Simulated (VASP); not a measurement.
# GaN in VASP: a series of runs

Runs on GaN. Level: LDA. Tasks: single point.

Everything below comes from runs of VASP 6.6.1. Logs are shortened: lines on timing, memory, paths and dates and some standing lists are left out, and cuts for length are marked.

## Step 1: The cell of the first run

The cell holds a slab with vacuum, 2 atoms: a = 2.917 Å, b = 2.917 Å, c = 28.000 Å, α = 90.00°, β = 90.00°, γ = 120.00°.

## Step 2: Single point, LDA

INCAR reads:

```
ALGO = Normal
DIPOL = 0.5 0.5 0.500
EDIFF = 1E-6
ENCUT = 520
GGA_COMPAT = F
IDIPOL = 3
ISIF = 2
ISMEAR = 0
LASPH = T
LCHARG = F
LDIPOL = T
LREAL = F
LWAVE = F
NBANDS = 16
NELM = 120
NELMDL = -8
PREC = Accurate
SIGMA = 0.02
```

KPOINTS reads:

```
k-points
0
Gamma
  12 12 1
```

POSCAR reads:

```
GaN
1.0
    2.9170000000      0.0000000000      0.0000000000
   -1.4585000000      2.5261961029      0.0000000000
    0.0000000000      0.0000000000     28.0000000000
Ga N
1 1
Direct
    0.3333333333      0.6666666667      0.5153035714
    0.6666666667      0.3333333333      0.4846964286
```

Potentials or basis: VASP PAW LDA potentials, release 64 (Ga_d, N).

Started as:

```console
$ cat potpaw_LDA.64/Ga_d/POTCAR potpaw_LDA.64/N/POTCAR > POTCAR
$ mpirun -np 1 vasp_std > vasp.out
```

OUTCAR:

```text
EDIFF = 1E-6
   ENCUT = 520
   ISIF = 2
   ISMEAR = 0
   LASPH = T
   LREAL = F
   NELM = 120
   NELMDL = -8
   PREC = Accurate

 ion  position               nearest neighbor table
   1  0.333  0.667  0.515-   2 1.89   2 1.89   2 1.89
   2  0.667  0.333  0.485-   1 1.89   1 1.89   1 1.89

  LATTYP: Found a hexagonal cell.
 ALAT       =     2.9170000000
 C/A-ratio  =     9.5989029825

  Lattice vectors:

 A1 = (   2.9170000000,   0.0000000000,   0.0000000000)
 A2 = (  -1.4585000000,   2.5261961029,   0.0000000000)
 A3 = (   0.0000000000,   0.0000000000,  28.0000000000)

Analysis of symmetry for initial positions (statically):
=====================================================================
 Subroutine PRICEL returns:
 Original cell was already a primitive cell.

 Routine SETGRP: Setting up the symmetry group for a
 hexagonal supercell.

 Subroutine GETGRP returns: Found  6 space group operations
 (whereof  6 operations were pure point group operations)
 out of a pool of 24 trial point group operations.

The static configuration has the point symmetry C_3v.

Analysis of symmetry for dynamics (positions and initial velocities):
=====================================================================
 Subroutine PRICEL returns:
 Original cell was already a primitive cell.

 Routine SETGRP: Setting up the symmetry group for a
 hexagonal supercell.

 Subroutine GETGRP returns: Found  6 space group operations
 (whereof  6 operations were pure point group operations)
 out of a pool of 24 trial point group operations.

The dynamic configuration has the point symmetry C_3v.

 Subroutine INISYM returns: Found  6 space group operations
 (whereof  6 operations are pure point group operations),
 and found     1 'primitive' translations

----------------------------------------------------------------------------------------

                                     Primitive cell

  volume of cell :     206.3296

  direct lattice vectors                    reciprocal lattice vectors
     2.917000000  0.000000000  0.000000000     0.342817964  0.197926044  0.000000000
    -1.458500000  2.526196103  0.000000000     0.000000000  0.395852087  0.000000000
     0.000000000  0.000000000 28.000000000     0.000000000  0.000000000  0.035714286

[... 79 lines left out ...]
   EDIFFG = 0.1E-04   stopping-criterion for IOM
   NSW    =      0    number of steps for IOM
   IBRION =     -1    ionic relax: 0-MD 1-quasi-New 2-CG
   NFREE  =      0    steps in history (QN), initial steepest desc. (CG)
   ISIF   =      2    stress and relaxation
   ISYM   =      2    0-nonsym 1-usesym 2-fastsym
   POTIM  = 0.5000    time-step for ionic-motion
   TEBEG  =    0.0;   TEEND  =   0.0 temperature during run
   PSTRESS=    0.0 pullay stress
   NELECT =      18.0000    total number of electrons
   NUPDOWN=      -1.0000    fix difference up-down
   EMIN   =  10.00;   EMAX   =-10.00  energy-range for DOS
   EFERMI =   0.00;   METHOD = LEGACY
   ISMEAR =     0;   SIGMA  =   0.02  broadening in eV -4-tet -1-fermi 0-gaus
   EFERMI_NEDOS =   21; number of points for ismear=-14 and -15
   IALGO  =     38    algorithm
   IMIX   =      4    mixing-type and parameters
     AMIX     =   0.40;   BMIX     =  1.00
     AMIX_MAG =   1.60;   BMIX_MAG =  1.00
  volume/ion in A,a.u.               =     103.16       696.19
  Fermi-wavevector in a.u.,A,eV,Ry     =   0.726070  1.372073  7.172687  0.527178
  Thomas-Fermi vector in A             =   1.816951
   LORBIT       =      0    0 simple, 1 ext, 2 COOP (PROOUT), +10 PAW based schemes
   GGA     = CA    functional components
   LHFCALC =     F    Hartree Fock is set to
   AEXX    =    0.0000 exact exchange contribution
   IVDW    =     0    specifies the selected vdW correction
   LEPSILON=     F    determine dielectric tensor
   LRPA    =     F    only Hartree local field effects (RPA)
 non-spin polarized calculation
 Gauss-broadening in eV      SIGMA  =   0.02
  energy-cutoff  :      520.00
  volume of cell :      206.33
 maximum number of plane-waves:      5697
 NGX is ok and might be reduce to    24
   NGX = 11   NGY = 11   NGZ =105

 dipolmoment           0.000000      0.000000      0.000000 electrons x Angstroem

 number of electron      17.9999995 magnetization

 dipolmoment           0.000000      0.000000     -0.149625 electrons x Angstroem

 Free energy of the ion-electron system (eV)
  ---------------------------------------------------
  ext. energy  EPLUGINS =         0.00000000
  ---------------------------------------------------
  free energy    TOTEN  =       -10.99111665 eV

  energy without entropy =      -10.99045024  energy(sigma->0) =      -10.99078344

 E-fermi :  -3.9239     XC(G=0):  -1.9244

 val. band max:       -3.9394877869   @ k =   0.0833   0.0000   0.0000
 cond. band min:      -3.9165256983   @ k =   0.0833   0.0000   0.0000
 fundamental gap:      0.0229620885
 Fermi energy:        -3.9238795050

 k-point     1 :       0.0000    0.0000    0.0000
  band No.  band energies     occupation
      1     -19.9865      2.00000
      2     -18.3522      2.00000
      3     -18.3522      2.00000
      4     -18.0919      2.00000
      5     -18.0919      2.00000
      6     -17.9724      2.00000
[... 338 lines left out ...]
      3     -18.1512      2.00000
      4     -18.1318      2.00000
      5     -18.0651      2.00000
      6     -15.2834      2.00000
[... 8 lines left out ...]
     15       6.8375      0.00000
     16       7.4214      0.00000

------------------------ aborting loop because EDIFF is reached ----------------------------------------

 vacuum level on the upper side and lower side of the slab       (xc-potential included)        -1.810         1.794

  FORCE on cell =-STRESS in cart. coord.  units (eV):
  Direction    XX          YY          ZZ          XY          YZ          ZX
  --------------------------------------------------------------------------------------
  -------------------------------------------------------------------------------------
  Total        3.5553150      3.5553150     -3.0751052      0.0000000      0.0000000      0.0000000
  in kB       27.6075040     27.6075040    -23.8786094      0.0000000      0.0000000      0.0000000
  external PRESSURE =      10.4454662 kB  Pullay stress =       0.0000000 kB

 VOLUME and BASIS-vectors are now :
 -----------------------------------------------------------------------------
  energy-cutoff  :      520.00
  volume of cell :      206.33
      direct lattice vectors                 reciprocal lattice vectors
     2.917000000  0.000000000  0.000000000     0.342817964  0.197926044  0.000000000
    -1.458500000  2.526196103  0.000000000     0.000000000  0.395852087  0.000000000
     0.000000000  0.000000000 28.000000000     0.000000000  0.000000000  0.035714286

 POSITION                                       TOTAL-FORCE (eV/Angst)
 -----------------------------------------------------------------------------------
     -0.00000      1.68413     14.42850         0.000000     -0.000000     -3.582772
      1.45850      0.84207     13.57150        -0.000000      0.000000      3.582772
 -----------------------------------------------------------------------------------
    total drift:                               -0.000000      0.000000     -0.000188

  FREE ENERGIE OF THE ION-ELECTRON SYSTEM (eV)
  ---------------------------------------------------
  free  energy   TOTEN  =       -10.9911166480 eV

  energy  without entropy=      -10.9904502395  energy(sigma->0) =      -10.99078344

 vacuum level on the upper side and lower side of the slab        -0.685         3.018
```

OSZICAR:

```text
N       E                     dE             d eps       ncg     rms          rms(c)
DAV:   1     0.112293879537E+03    0.11229E+03   -0.77845E+03   640   0.905E+02
DAV:   2     0.310570094498E+01   -0.10919E+03   -0.10060E+03   832   0.206E+02
DAV:   3    -0.135601453195E+02   -0.16666E+02   -0.16332E+02   712   0.826E+01
[... 19 lines left out ...]
DAV:  23    -0.109910974939E+02   -0.20312E-04   -0.26005E-06   624   0.123E-02    0.178E-03
DAV:  24    -0.109911109773E+02   -0.13483E-04   -0.16029E-06   544   0.354E-03    0.553E-04
DAV:  25    -0.109911136852E+02   -0.27079E-05   -0.12402E-07   656   0.174E-03    0.399E-04
DAV:  26    -0.109911162249E+02   -0.25397E-05   -0.18793E-07   504   0.214E-03    0.271E-04
DAV:  27    -0.109911166480E+02   -0.42309E-06   -0.19692E-08   616   0.112E-03
   1 F= -.10991117E+02 E0= -.10990783E+02  d E =-.666408E-03
```

stdout:

```text
POSCAR found type information on POSCAR GaN
 POSCAR found :  2 types and       2 ions
 scaLAPACK will be used
 LDA part: xc-table for (Slater(with rela. corr.)+CA(PZ))
 , standard interpolation
 POSCAR, INCAR and KPOINTS ok, starting setup
 FFT: planning ... GRIDC
 FFT: planning ... GRID_SOFT
 FFT: planning ... GRID
 WAVECAR not read
 entering main loop
```

Run time: 2.1 min. Hardware: 1 thread of Intel Xeon 8481C, shared host; peak memory 0.29 GiB.

Results:

```yaml
Free_energy: -10.9911 eV
Largest_force: 3.583 eV/Å
Band_gap_on_the_k_mesh: zero (bands 9 and 10 overlap by 0.12 eV)
```

Forces in eV/Å, atoms in the order of the input:
```
Ga   0.000  0.000 -3.583
N    0.000  0.000  3.583
```

Levels at points of the mesh, in eV from the Fermi level:
```csv
k point,band 7,band 8,band 9,band 10,band 11,band 12
"(0.00, 0.00, 0.00)",-5.69,-0.21,0.13,0.13,2.87,3.62
"(0.50, 0.00, 0.00)",-6.64,-2.22,-1.46,1.00,3.94,7.98
```

[end of part 1 of 2]

The gap in the log of VASP goes by the Fermi energy; the results here count the filled bands.